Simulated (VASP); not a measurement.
The system is Si4Cl.

```
CELL_PARAMETERS angstrom
-2.94570 2.94570 2.94570
2.94570 -2.94570 2.94570
2.94570 2.94570 -2.94570
ATOMIC_POSITIONS crystal
Si 0.00000 0.63058 0.00000
Si 0.36942 0.36942 0.36942
Si 0.00000 0.00000 0.63058
Si 0.63058 0.00000 0.00000
Cl 0.00000 0.00000 0.00000
```

The cell was generated, and may not be a known phase.

* Program: VASP 6.6.1
* Task: relaxation of cell and atoms
* Functional: PBE
* Potentials or basis: VASP PAW PBE potentials, release 64 (Si, Cl)
* Cutoff: 500 eV
* k mesh: 4 × 4 × 4
* Occupations: gaussian, width 0.1 eV
* Spin: no spin polarisation

At the start: pressure 21.5 GPa; volume 20.45 Å³/atom.

Q: Where does the relaxation end?

A: Over 10 steps the energy falls by 1450.6 meV/atom and the volume is 19.83 Å³/atom (-3.0 %); space group I-43m (No. 217, to 0.1 Å) before, Im-3m (No. 229, to 0.1 Å).

The path:
```
step  energy change (eV)  largest force (eV/Å)  pressure (GPa)  volume (Å³)
   1              0.0000                7.8311           21.49       102.24
   2             -5.0612                0.6526           -7.20       148.43
   3             -5.2058                1.3326           -5.29       135.72
   4             -5.2140                1.2287           -5.60       137.25
   5             -6.0705                1.1759           -4.90       122.61
   6             -6.8151                0.3974           10.19        85.00
   7             -7.0064                0.8198            1.14        98.16
   8             -7.0321                0.7139            3.03        94.45
   9             -7.2141                0.2609            1.28        96.95
  10             -7.2532                0.0373            0.13        99.17
```

Final structure:
```
CELL_PARAMETERS angstrom
-2.91593 2.91593 2.91593
2.91593 -2.91593 2.91593
2.91593 2.91593 -2.91593
ATOMIC_POSITIONS crystal
Si 0.00000 0.49819 0.00000
Si 0.50181 0.50181 0.50181
Si 0.00000 0.00000 0.49819
Si 0.49819 0.00000 0.00000
Cl 0.00000 0.00000 0.00000
```

Caveat: the k points lie up to 0.38 Å⁻¹ apart in the final cell, too coarse for converged energies and pressures of a metal; an odd number of electrons without spin polarisation forces a metal; a magnetic or distorted state may lie lower.

Run time: the PBE cell relaxation behind this (5 atoms in its input) needed 2.2 min on one MPI rank of Intel Xeon (Emerald Rapids). Launch command: `mpirun -np 1 vasp_std > vasp.out`. The host was shared with other jobs.
